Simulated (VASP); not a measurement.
# TiTe2 in VASP: notebook, part 2 of 2

VASP 6.6.1.

## Step 3: Single point, PBE+D3(BJ) (layers slid over each other)

Input file INCAR:

```
SYSTEM = TiTe2
PREC     = Accurate       ! precision mode
ENCUT    = 520            ! plane-wave cutoff, eV
EDIFF    = 1E-7           ! SCF threshold, eV
ISMEAR   = 0              ! smearing method
SIGMA    = 0.1            ! smearing width, eV
LREAL    = .FALSE.        ! projectors in reciprocal space
LASPH    = .TRUE.         ! aspherical terms in the spheres
NELM     = 60             ! most SCF steps
ALGO     = Normal         ! electronic algorithm
ISIF     = 2              ! what is computed and relaxed
LWAVE    = .FALSE.        ! write WAVECAR
LCHARG   = .TRUE.         ! write CHGCAR
LDIPOL   = .TRUE.       
IDIPOL   = 3            
DIPOL    = 0.5 0.5 0.403
GGA      = PE             ! functional
IVDW     = 12             ! dispersion correction
LELF     = .TRUE.         ! ELF
LVHAR    = .TRUE.       
LVACPOTAV= .TRUE.       
NBANDS   = 33             ! bands
```

Input file KPOINTS:

```
Automatic mesh
0
G
  9 9 1
  0 0 0
```

Input file POSCAR:

```
TiTe2
1.0
    3.6786896756      0.0000000000      0.0000000000
   -1.8393448378      3.1858387117      0.0000000000
    0.0000000000      0.0000000000     24.5502267604
Te Ti
4 2
Direct
    0.3333333333      0.6666666667      0.1832976959
    0.6666666667      0.3333333333      0.3268855094
    0.6666666667      0.5000000000      0.4788189329
    1.0000000000      0.1666666667      0.6224067464
    0.0000000000      0.0000000000      0.2550916027
    0.3333333333     -0.1666666667      0.5506128396
```

Potentials or basis: VASP PAW PBE potentials, release 64 (Te, Ti_sv).

Launch:

```
cat potpaw_PBE.64/Te/POTCAR potpaw_PBE.64/Ti_sv/POTCAR > POTCAR
mpirun -np 1 vasp_std > vasp.out
```

OUTCAR:

```text
SYSTEM = TiTe2
   PREC = Accurate
   ENCUT = 520
   EDIFF = 1E-7
   ISMEAR = 0
   LREAL = .FALSE.
   LASPH = .TRUE.
   NELM = 60
   ISIF = 2
   GGA = PE
   IVDW = 12
 IVDW          = 12

 ion  position               nearest neighbor table
   1  0.333  0.667  0.183-   5 2.76   5 2.76   5 2.76
   2  0.667  0.333  0.327-   5 2.76   5 2.76   5 2.76
   3  0.667  0.500  0.479-   6 2.76   6 2.76   6 2.76
   4  0.000  0.167  0.622-   6 2.76   6 2.76   6 2.76
   5  0.000  0.000  0.255-   2 2.76   2 2.76   2 2.76   1 2.76   1 2.76   1 2.76
   6  0.333  0.833  0.551-   3 2.76   3 2.76   3 2.76   4 2.76   4 2.76   4 2.76

  LATTYP: Found a hexagonal cell.
 ALAT       =     3.6786896756
 C/A-ratio  =     6.6736335286

  Lattice vectors:

 A1 = (   3.6786896756,   0.0000000000,   0.0000000000)
 A2 = (  -1.8393448378,   3.1858387117,   0.0000000000)
 A3 = (   0.0000000000,   0.0000000000,  24.5502267604)

Analysis of symmetry for initial positions (statically):
=====================================================================
 Subroutine PRICEL returns:
 Original cell was already a primitive cell.

 Routine SETGRP: Setting up the symmetry group for a
 hexagonal supercell.
[... 189 lines left out ...]
  band No.  band energies     occupation
      1     -55.7283      2.00000
      2     -55.7282      2.00000
      3     -31.9811      2.00000
      4     -31.9810      2.00000
      5     -31.9788      2.00000
      6     -31.9788      2.00000
[... 853 lines left out ...]
     32       4.1543      0.00000
     33       4.7108      0.00000

 [... further k-points ...]

------------------------ aborting loop because EDIFF is reached ----------------------------------------

 Edisp (eV)   -2.46401

 E8    (eV) :    -1.1724

  FORCE on cell =-STRESS in cart. coord.  units (eV):
  Direction    XX          YY          ZZ          XY          YZ          ZX
  --------------------------------------------------------------------------------------
  -------------------------------------------------------------------------------------
  Total      -0.12888    -0.19195    -0.35862    -0.03372     0.18357    -0.11612
  in kB      -0.71768    -1.06885    -1.99698    -0.18777     1.02221    -0.64662
  external pressure =       -1.26 kB  Pullay stress =        0.00 kB

 VOLUME and BASIS-vectors are now :
 -----------------------------------------------------------------------------
  energy-cutoff  :      520.00
  volume of cell :      287.72
      direct lattice vectors                 reciprocal lattice vectors
     3.678689676  0.000000000  0.000000000     0.271835922  0.156944543  0.000000000
    -1.839344838  3.185838712  0.000000000     0.000000000  0.313889086  0.000000000
     0.000000000  0.000000000 24.550226760     0.000000000  0.000000000  0.040732821

 POSITION                                       TOTAL-FORCE (eV/Angst)
 -----------------------------------------------------------------------------------
     -0.00000      2.12389      4.50000        -0.000044     -0.001784     -0.027337
      1.83934      1.06195      8.02511         0.019174     -0.031618     -0.061738
      1.53279      1.59292     11.75511        -0.019174      0.031618      0.061738
     -0.30656      0.53097     15.28023         0.000044      0.001784      0.027337
      0.00000      0.00000      6.26256         0.005917     -0.006279      0.113762
     -0.30656      2.65487     13.51767        -0.005917      0.006279     -0.113762
 -----------------------------------------------------------------------------------
    total drift:                               -0.000008     -0.000013     -0.000140

  FREE ENERGIE OF THE ION-ELECTRON SYSTEM (eV)
  ---------------------------------------------------
  free  energy   TOTEN  =       -34.7856073417 eV

  energy  without entropy=      -34.7762043626  energy(sigma->0) =      -34.78090585

 vacuum level on the upper side and lower side of the slab         6.470         6.470
```

OSZICAR:

```text
N       E                     dE             d eps       ncg     rms          rms(c)
DAV:   1     0.421369196431E+03    0.42137E+03   -0.21092E+04  3138   0.125E+03
DAV:   2     0.167402440172E+02   -0.40463E+03   -0.39012E+03  3216   0.327E+02
DAV:   3    -0.295556239226E+02   -0.46296E+02   -0.45209E+02  4248   0.100E+02
[... 18 lines left out ...]
DAV:  22    -0.323215848264E+02   -0.14824E-04   -0.49809E-07  2692   0.271E-03    0.778E-03
DAV:  23    -0.323215925074E+02   -0.76810E-05   -0.45932E-07  2692   0.258E-03    0.291E-03
DAV:  24    -0.323215949592E+02   -0.24518E-05   -0.12054E-07  2284   0.160E-03    0.133E-03
DAV:  25    -0.323215952420E+02   -0.28281E-06   -0.22471E-08  1908   0.691E-04    0.767E-04
DAV:  26    -0.323215953787E+02   -0.13675E-06   -0.14553E-08  1860   0.648E-04    0.281E-04
DAV:  27    -0.323215953741E+02    0.46712E-08   -0.48361E-09  1756   0.346E-04
   1 F= -.34785607E+02 E0= -.34780906E+02  d E =-.940298E-02
```

Run time: 17 min. Hardware: 1 thread of Intel Xeon Platinum 8375C at 2.90GHz (Ice Lake), shared host; peak memory 0.57 GiB.

Results:

```yaml
Free_energy: -34.7856 eV
Largest_force: 0.114 eV/Å
Band_gap_on_the_k_mesh: zero (bands 24 and 25 overlap by 0.74 eV)
Dispersion_energy_per_atom: -0.411 eV
```

Forces on the atoms (eV/Å):
```
Te   0.000 -0.002 -0.027
Te   0.019 -0.032 -0.062
Te  -0.019  0.032  0.062
Te   0.000  0.002  0.027
Ti   0.006 -0.006  0.114
Ti  -0.006  0.006 -0.114
```

Levels at points of the mesh, in eV from the Fermi level:
```csv
k point,band 21,band 22,band 23,band 24,band 25,band 26,band 27,band 28
"(0.00, 0.00, 0.00)",0.38,0.54,0.54,0.54,0.54,0.73,1.36,1.38
```

Caveat: the cell differs from its parent crystal (layers slid over each other); spin-orbit coupling is left out, which moves the levels of the heavy elements.
